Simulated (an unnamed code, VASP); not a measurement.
PtS2 in VASP and in the unnamed code

Contents of INCAR:

```
SYSTEM = PtS2
PREC = Accurate
ENCUT = 520
EDIFF = 1E-6
ISMEAR = 0
SIGMA = 0.05
LREAL = .FALSE.
LASPH = .TRUE.
NELM = 60
ALGO = Normal
ISIF = 2
LWAVE = .FALSE.
LCHARG = .FALSE.
LDIPOL = .TRUE.
IDIPOL = 3
DIPOL = 0.5 0.5 0.392
GGA = PE
IVDW = 12
NBANDS = 31
```

Contents of KPOINTS:

```
regular mesh
0
G
  9 9 1
  0 0 0
```

POSCAR

```
PtS2
1.0
    3.5415277692      0.0000000000      0.0000000000
   -1.7707638846      3.0670530163      0.0000000000
    0.0000000000      0.0000000000     22.4670602589
S Pt
4 2
Direct
    0.6666666667      0.3333333333      0.2002932270
    0.3333333333      0.6666666667      0.3108341745
    0.5000000000      1.3333333333      0.4728491403
    0.1666666667      1.6666666667      0.5833900879
    0.0000000000      0.0000000000      0.2555637007
   -0.1666666667      1.0000000000      0.5281196141
```

Input for the unnamed code:

```yaml
crystal:
  lattice:
    - [3.5415277692, 0.0, 0.0]
    - [-1.7707638846, 3.0670530163, 0.0]
    - [0.0, 0.0, 22.4670602589]
  atoms:
    - { symbol: S, position: [0.6666666667, 0.3333333333, 0.200293227] }
    - { symbol: Pt, position: [0.0, 0.0, 0.2555637007] }
    - { symbol: S, position: [0.3333333333, 0.6666666667, 0.3108341745] }
    - { symbol: S, position: [0.5, 1.3333333333, 0.4728491403] }
    - { symbol: Pt, position: [-0.1666666667, 1.0, 0.5281196141] }
    - { symbol: S, position: [0.1666666667, 1.6666666667, 0.5833900879] }
basis:
  ecutwfc: 420
kpoints:
  mp_grid: { grid: [9, 9, 1] }
hamiltonian:
  xc: pbe
  pseudopotentials: { kind: paw, paw: { folder: soft_1 } }
  dispersion: d3bj
scf:
  occupations: { method: gaussian, width: 0.05 }
output:
  forces: true
  eigenvalues: true
efield:
  axis: 3
  dipole_correction: true
  ramp_width: 0.04
```

Alike in both runs: task single point; functional PBE; dispersion D3(BJ); k mesh 9 × 9 × 1; occupations gaussian, width 0.05 eV; no spin polarisation.

```csv
,VASP,unnamed code
version,VASP 6.6.1,unnamed code
potentials or method,"VASP PAW PBE potentials, release 64 (S, Pt)","scalar-relativistic, plane waves, PAW"
plane-wave cutoff (eV),520,420
valence electrons in the cell,44,60
```

```tsv
	VASP	unnamed code	unnamed code less VASP
gap on the k mesh at the Fermi level (eV)	1.54	1.53	-0.006
least direct gap on the mesh (eV)	1.63	1.63	-0.006
rms of the force components (eV/Å)	0.027	0.030	+0.0028
```

VASP's potentials hold 44 valence electrons a cell and the unnamed code's 60, so a difference there can come from the potentials and not from the codes.

Spin-orbit coupling is off throughout.

How long it took:

|  | VASP | unnamed code |
| --- | --- | --- |
| wall time | not given | 48 s |
| run on | 1 core | 1 thread |
| processor | Intel Xeon 6975P-C (Granite Rapids) | Arm Neoverse V1 |
| launch command | `mpirun -np 1 vasp_std > vasp.out` | `dft run input.yaml --threads 1 --pin off --max-ram 3072MiB --backend cpu --events-out ev --progress --plain --runs-dir out` |

Each run was timed once on a shared host, so it is rough. A run may also have computed things that aren't shown. The unnamed code was a development build.
